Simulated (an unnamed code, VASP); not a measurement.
InAs in VASP and in the unnamed code

```
In As
1.0
     4.33535    0.00000    0.00000
    -2.16768    3.75453    0.00000
     0.00000    0.00000   18.83907
In As
2 2
Direct
  0.33333 0.66667 0.27440
  0.44444 0.22222 0.54032
  0.66667 0.33333 0.23887
  0.77778 0.88889 0.50478
```

Alike in both runs: task single point; functional PBE; dispersion D3(BJ); k mesh 6 × 6 × 1; occupations gaussian, width 0.05 eV; no spin polarisation.

```csv
,VASP,unnamed code
version,VASP 6.6.1,unnamed code
potentials or method,"VASP PAW PBE potentials, release 64 (In_d, As), cutoff 400 eV","scalar-relativistic, plane waves, PAW"
valence electrons in the cell,36,56
```

VASP gave:

| Property | Result |
| --- | --- |
| gap on the k mesh at the Fermi level (eV) | 0.10 |
| least direct gap on the mesh (eV) | 0.10 |
| rms of the force components (eV/Å) | 0.045 |

Q: What did the unnamed code give for the same quantities?

A: gap on the k mesh at the Fermi level (eV): 0.10; least direct gap on the mesh (eV): 0.10; rms of the force components (eV/Å): 0.044.

VASP's potentials hold 36 valence electrons a cell and the unnamed code's 56, so a difference there can come from the potentials and not from the codes.

How long it took:

|  | VASP | unnamed code |
| --- | --- | --- |
| wall time | not given | 11 s |
| run on | 1 core | 1 thread |
| processor | AMD EPYC 9R45 (Zen 5) | Arm Neoverse V2 |
| launch command | `mpirun -np 1 vasp_std > vasp.out` | `dft run input.yaml --threads 1 --pin off --max-ram 3072MiB --backend cpu --events-out ev --progress --plain --runs-dir out` |

Each time is that of a single run on a shared host, so it is rough. A time includes anything else that the run computed. The unnamed code was a development build.
